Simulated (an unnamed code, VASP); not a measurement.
## Si in VASP and in the unnamed code

INCAR

```
SYSTEM = Si
PREC = Accurate ; ENCUT = 520
EDIFF = 1E-6 ; ISMEAR = 0
SIGMA = 0.05 ; LREAL = .FALSE.
LASPH = .TRUE. ; NELM = 60
ALGO = Normal ; ISIF = 2
LWAVE = .FALSE. ; LCHARG = .TRUE.
GGA = PE ; LELF = .TRUE.
LVHAR = .TRUE. ; NBANDS = 16
```

The input KPOINTS:

```
regular mesh
0
G
  12 12 12
  0 0 0
```

File POSCAR:

```
Si
1.0
   -3.4965389973      3.4965389973      1.8615573622
    3.4965389973     -3.4965389973      1.8615573622
    3.4965389973      3.4965389973     -1.8615573622
Si
4
Direct
    0.1786105079      0.1786105079      0.3572210158
    0.8213894921      0.8213894921      0.6427789842
    0.1786105079      0.8213894921      0.0000000000
    0.8213894921      0.1786105079      0.0000000000
```

Input for the unnamed code:

```yaml
crystal:
  lattice:
    - [-3.4965389973, 3.4965389973, 1.8615573622]
    - [3.4965389973, -3.4965389973, 1.8615573622]
    - [3.4965389973, 3.4965389973, -1.8615573622]
  atoms:
    - { symbol: Si, position: [0.1786105079, 0.1786105079, 0.3572210158] }
    - { symbol: Si, position: [0.8213894921, 0.8213894921, 0.6427789842] }
    - { symbol: Si, position: [0.1786105079, 0.8213894921, 0.0] }
    - { symbol: Si, position: [0.8213894921, 0.1786105079, 0.0] }
basis:
  ecutwfc: 420
kpoints:
  mp_grid: { grid: [12, 12, 12] }
hamiltonian:
  xc: pbe
  pseudopotentials: { kind: paw, paw: { folder: soft_1 } }
scf:
  occupations: { method: gaussian, width: 0.05 }
output:
  forces: true
  stress: true
  eigenvalues: true
```

Alike in both runs: task single point; functional PBE; k mesh 12 × 12 × 12; occupations gaussian, width 0.05 eV; no spin polarisation.

|  | VASP | unnamed code |
| --- | --- | --- |
| version | VASP 6.6.1 | unnamed code |
| potentials or method | VASP PAW PBE potentials, release 64 (Si) | scalar-relativistic, plane waves, PAW |
| plane-wave cutoff (eV) | 520 | 420 |
| valence electrons in the cell | 16 | 16 |

The unnamed code gave:

```
gap on the k mesh at the Fermi level (eV)                     : 0.02
least direct gap on the mesh (eV)                             : 1.29
pressure (GPa)                                                : -3.1
traceless stress, the component that is largest in VASP (GPa) : 8.15
rms of the force components (eV/Å)                            : 0.398
```

Question: What did VASP give for the same quantities?

Answer: gap on the k mesh at the Fermi level (eV): 0.02; least direct gap on the mesh (eV): 1.29; pressure (GPa): -3.2; traceless stress, the component that is largest in VASP (GPa): 8.15; rms of the force components (eV/Å): 0.397.

Atom by atom the forces differ by 0.002 eV/Å (rms over components).

How long it took:

- unnamed code: 8.9 s of wall time on 1 thread of an AMD EPYC 7R43 (Zen 3), started by `dft run input.yaml --threads 1 --pin off --max-ram 2048MiB --backend cpu --events-out ev --progress --plain --runs-dir out`.

Each time is that of a single run on a host shared with other jobs, which can slow it. A run may also have computed things that aren't shown. The unnamed code was a development build.
